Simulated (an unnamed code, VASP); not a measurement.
# Two plane-wave programs on Ni

```xyz
1
Lattice="-1.4142 1.4002 1.4142 1.3862 -1.4002 1.3862 1.4142 1.4002 -1.4142" Properties=species:S:1:pos:R:3 pbc="T T T"
Ni    0.0000    0.0000    0.0000
```

Change from the starting cell: strain -0.0200 x Voigt [0, 0, 0, 0, 1, 0], atoms carried along.

Alike in both runs: task single point; functional PBE; k mesh 30 × 30 × 30; occupations gaussian, width 0.15 eV; collinear spin.

```csv
,VASP,unnamed code
version,VASP 6.6.1,unnamed code
potentials or method,"VASP PAW PBE potentials, release 64 (Ni)","scalar-relativistic, plane waves, PAW"
plane-wave cutoff (eV),520,420
valence electrons in the cell,10,18
```

```tsv
	VASP	unnamed code	unnamed code less VASP
gap on the k mesh at the Fermi level (eV)	none	none	-
pressure (GPa)	-0.1	0.2	+0.35
traceless stress, the component that is largest in VASP (GPa)	3.01	3.08	+0.065
net moment per atom (μB)	0.55	0.56	+0.011
size of the moment on the site where the two differ most (μB)	0.56	0.59	+0.033
```

Site moments also hang on the region over which each program counts them. A gap of «none» marks a metal or a gap that the smearing closes. VASP's potentials hold 10 valence electrons a cell and the unnamed code's 18, so a difference there can come from the potentials and not from the codes.

Time and hardware:

|  | VASP | unnamed code |
| --- | --- | --- |
| wall time | not given | 66 s |
| run on | 4 cores (one MPI rank each) | 1 thread |
| processor | AMD EPYC 9755 | AMD EPYC 9R45 (Zen 5) |
| launch command | `mpirun -np 4 vasp_std > vasp.out` | `dft run input.yaml --threads 1 --pin off --max-ram 2560MiB --backend cpu --events-out ev --progress --plain --runs-dir out` |

Each run was timed once on a host shared with other jobs, which can slow it. A run may also have computed things that aren't shown. The unnamed code was a development build. These times show the scale of the cost.
